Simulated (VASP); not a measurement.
# Sn2O (Pn-3m) in VASP: a series of runs, part 2 of 2

VASP 6.6.1.

## 5. Relaxation of cell and atoms, PBEsol

This run uses another cell than the first one, of 23.59 Å³/atom, 1.059 times its volume.

The input, INCAR:

```
SYSTEM = Sn2O
ALGO = Normal
EDIFF = 1E-6
EDIFFG = -0.005
ENCUT = 600
GGA = PS
IBRION = 2
ISIF = 3
ISMEAR = 0
LASPH = .TRUE.
LCHARG = .FALSE.
LREAL = .FALSE.
LWAVE = .FALSE.
NELM = 60
NSW = 100
PREC = Accurate
SIGMA = 0.1
```

The input, KPOINTS:

```
k-points
0
G
  8 8 8
  0 0 0
```

The input, POSCAR:

```
Sn2O
1.0
    5.2116871508      0.0000000000      0.0000000000
    0.0000000000      5.2116871508      0.0000000000
    0.0000000000      0.0000000000      5.2116871508
Sn O
4 2
Direct
    0.2500000000      0.2500000000      0.2500000000
    0.7500000000      0.7500000000      0.2500000000
    0.2500000000      0.7500000000      0.7500000000
    0.7500000000      0.2500000000      0.7500000000
    0.0000000000      0.0000000000      0.0000000000
    0.5000000000      0.5000000000      0.5000000000
```

Potentials or basis: VASP PAW PBE potentials, release 64 (Sn_d, O).

Run with:

```sh
$ cat potpaw_PBE.64/Sn_d/POTCAR potpaw_PBE.64/O/POTCAR > POTCAR
$ mpirun -np 1 vasp_std > vasp.out
```

OUTCAR:

```text
SYSTEM = Sn2O
   EDIFF = 1E-6
   EDIFFG = -0.005
   ENCUT = 600
   GGA = PS
   IBRION = 2
   ISIF = 3
   ISMEAR = 0
   LASPH = .TRUE.
   LREAL = .FALSE.
   NELM = 60
   NSW = 100
   PREC = Accurate

 ion  position               nearest neighbor table
   1  0.250  0.250  0.250-   5 2.26   6 2.26   4 3.69   2 3.69   3 3.69   3 3.69   4 3.69   2 3.69
                             3 3.69   3 3.69   2 3.69   4 3.69   4 3.69   2 3.69
   2  0.750  0.750  0.250-   5 2.26   6 2.26   4 3.69   1 3.69   3 3.69   3 3.69   4 3.69   1 3.69
                             4 3.69   4 3.69   1 3.69   3 3.69   3 3.69   1 3.69
   3  0.250  0.750  0.750-   5 2.26   6 2.26   4 3.69   1 3.69   2 3.69   1 3.69   2 3.69   1 3.69
                             4 3.69   1 3.69   2 3.69   4 3.69   2 3.69   4 3.69
   4  0.750  0.250  0.750-   5 2.26   6 2.26   3 3.69   1 3.69   2 3.69   1 3.69   2 3.69   2 3.69
                             3 3.69   2 3.69   1 3.69   3 3.69   1 3.69   3 3.69
   5  0.000  0.000  0.000-   1 2.26   2 2.26   3 2.26   4 2.26
   6  0.500  0.500  0.500-   1 2.26   2 2.26   3 2.26   4 2.26

  LATTYP: Found a simple cubic cell.
 ALAT       =     5.2116871508

  Lattice vectors:

 A1 = (   5.2116871508,   0.0000000000,   0.0000000000)
 A2 = (   0.0000000000,   5.2116871508,   0.0000000000)
 A3 = (   0.0000000000,   0.0000000000,   5.2116871508)

Analysis of symmetry for initial positions (statically):
=====================================================================
 Subroutine PRICEL returns:
 Original cell was already a primitive cell.

 Routine SETGRP: Setting up the symmetry group for a
[... 168 lines left out ...]
   NGX = 21   NGY = 21   NGZ = 21

--------------------------------------- Ionic step        1  -------------------------------------------

 number of electron      67.9999971 magnetization

 Free energy of the ion-electron system (eV)
  ---------------------------------------------------
  ext. energy  EPLUGINS =         0.00000000
  ---------------------------------------------------
  free energy    TOTEN  =       -30.31320886 eV

  energy without entropy =      -30.30392711  energy(sigma->0) =      -30.30856799

 E-fermi :   5.4968     XC(G=0):  -9.9074

 val. band max:        5.4821275567   @ k =   0.3750   0.3750   0.3750
 cond. band min:       5.5103340589   @ k =   0.5000   0.5000   0.2500
 fundamental gap:      0.0282065022
 Fermi energy:         5.4967621520

 k-point     1 :       0.0000    0.0000    0.0000
  band No.  band energies     occupation
      1     -15.8643      2.00000
      2     -15.4532      2.00000
      3     -15.4532      2.00000
      4     -15.4255      2.00000
      5     -15.4255      2.00000
      6     -15.4255      2.00000
[... 1102 lines left out ...]
--------------------------------------- Ionic step        3  -------------------------------------------

 number of electron      67.9999971 magnetization

 Free energy of the ion-electron system (eV)
  ---------------------------------------------------
  ext. energy  EPLUGINS =         0.00000000
  ---------------------------------------------------
  free energy    TOTEN  =       -30.39097051 eV

  energy without entropy =      -30.38218853  energy(sigma->0) =      -30.38657952

 E-fermi :   6.0980     XC(G=0): -10.1709

 val. band max:        6.0034066629   @ k =   0.3750   0.2500   0.0000
 cond. band min:       6.1048661347   @ k =   0.3750   0.3750   0.3750
 fundamental gap:      0.1014594718
 Fermi energy:         6.0980181260

 k-point     1 :       0.0000    0.0000    0.0000
  band No.  band energies     occupation
      1     -15.4391      2.00000
      2     -14.8525      2.00000
      3     -14.8525      2.00000
      4     -14.8219      2.00000
      5     -14.8219      2.00000
      6     -14.8219      2.00000
[... 1056 lines left out ...]
  FREE ENERGIE OF THE ION-ELECTRON SYSTEM (eV)
  ---------------------------------------------------
  free  energy   TOTEN  =       -30.3909705082 eV

  energy  without entropy=      -30.3821885300  energy(sigma->0) =      -30.38657952

 reached required accuracy - stopping structural energy minimisation
```

CONTCAR:

```text
Sn2O
   1.00000000000000
     5.1152595329503940    0.0000000000000000   -0.0000000000000000
     0.0000000000000000    5.1152595329503940    0.0000000000000000
     0.0000000000000000   -0.0000000000000000    5.1152595329503940
  Sn              O
     4     2
Direct
     0.2500000000000000    0.2500000000000000    0.2500000000000000
     0.7500000000000000    0.7500000000000000    0.2500000000000000
     0.2500000000000000    0.7500000000000000    0.7500000000000000
     0.7500000000000000    0.2500000000000000    0.7500000000000000
     0.0000000000000000    0.0000000000000000    0.0000000000000000
     0.5000000000000000    0.5000000000000000    0.5000000000000000

  0.00000000E+00  0.00000000E+00  0.00000000E+00
  0.00000000E+00  0.00000000E+00  0.00000000E+00
  0.00000000E+00  0.00000000E+00  0.00000000E+00
  0.00000000E+00  0.00000000E+00  0.00000000E+00
  0.00000000E+00  0.00000000E+00  0.00000000E+00
  0.00000000E+00  0.00000000E+00  0.00000000E+00
```

It took 6.8 min on 1 thread of Oxide Virtual Turin-like, shared host; peak memory 0.35 GiB.

What came out:

```
Free energy                            : -30.3910 eV
Relaxed volume                         : 22.31 Å³/atom
Relaxed cell                           : a = 5.115 Å, b = 5.115 Å, c = 5.115 Å, α = 90.00°, β = 90.00°, γ = 90.00°
Space group after relaxing (to 0.05 Å) : Pn-3m (No. 224)
Energy gained by relaxing              : 13.0 meV/atom
Ionic steps                            : 3
Pressure after relaxing                : 0.0 GPa
Band gap on the k mesh                 : zero (band 34 reaches 6.25 eV, above the bottom of band 35 at 4.99 eV)
```

The path:
```csv
step,energy change (eV),largest force (eV/Å),pressure (GPa),volume (Å³)
1,0.0000,0.0000,-3.08,141.56
2,-0.0749,0.0000,0.66,132.47
3,-0.0778,0.0000,0.00,133.85
```

Final structure:
```yaml
crystal:
  lattice:
    - [5.11526, 0.00000, 0.00000]
    - [0.00000, 5.11526, 0.00000]
    - [0.00000, 0.00000, 5.11526]
  atoms:
    - { symbol: Sn, position: [0.25000, 0.25000, 0.25000] }
    - { symbol: Sn, position: [0.75000, 0.75000, 0.25000] }
    - { symbol: Sn, position: [0.25000, 0.75000, 0.75000] }
    - { symbol: Sn, position: [0.75000, 0.25000, 0.75000] }
    - { symbol: O, position: [0.00000, 0.00000, 0.00000] }
    - { symbol: O, position: [0.50000, 0.50000, 0.50000] }
```

Caveat: the PAW data sets were made with another functional, which shifts forces and pressure a little; spin-orbit coupling is left out, which moves the levels of the heavy elements.

## 6. Summary

| task | cell | cutoff (eV) | smearing | gap on the mesh (eV) | pressure (GPa) | relaxed volume (Å³/atom) |
| --- | --- | --- | --- | --- | --- | --- |
| single point | a = 5.113 Å, 6 atoms | 520 | gaussian 0.1 eV | none | 0.1 | - |
| single point | a = 5.113 Å, 6 atoms | 520 | fermi-dirac 0.15 eV | none | 0.1 | - |
| relaxation of cell and atoms | relaxed from a = 5.113 Å, 6 atoms | 600 | fermi-dirac 0.15 eV | none | 0.0 | 22.32 |
| relaxation of cell and atoms | relaxed from a = 5.212 Å, 6 atoms | 600 | gaussian 0.1 eV | none | 0.0 | 22.31 |

Alike in all rows: level PBEsol; potentials or basis VASP PAW PBE potentials, release 64 (Sn_d, O); no spin polarisation; k mesh 8 × 8 × 8.

Caveats: the PAW data sets were made with another functional, which shifts forces and pressure a little; spin-orbit coupling is left out, which moves the levels of the heavy elements.

Total energies depend on the potentials used, so only differences within one code and one set of settings carry meaning.
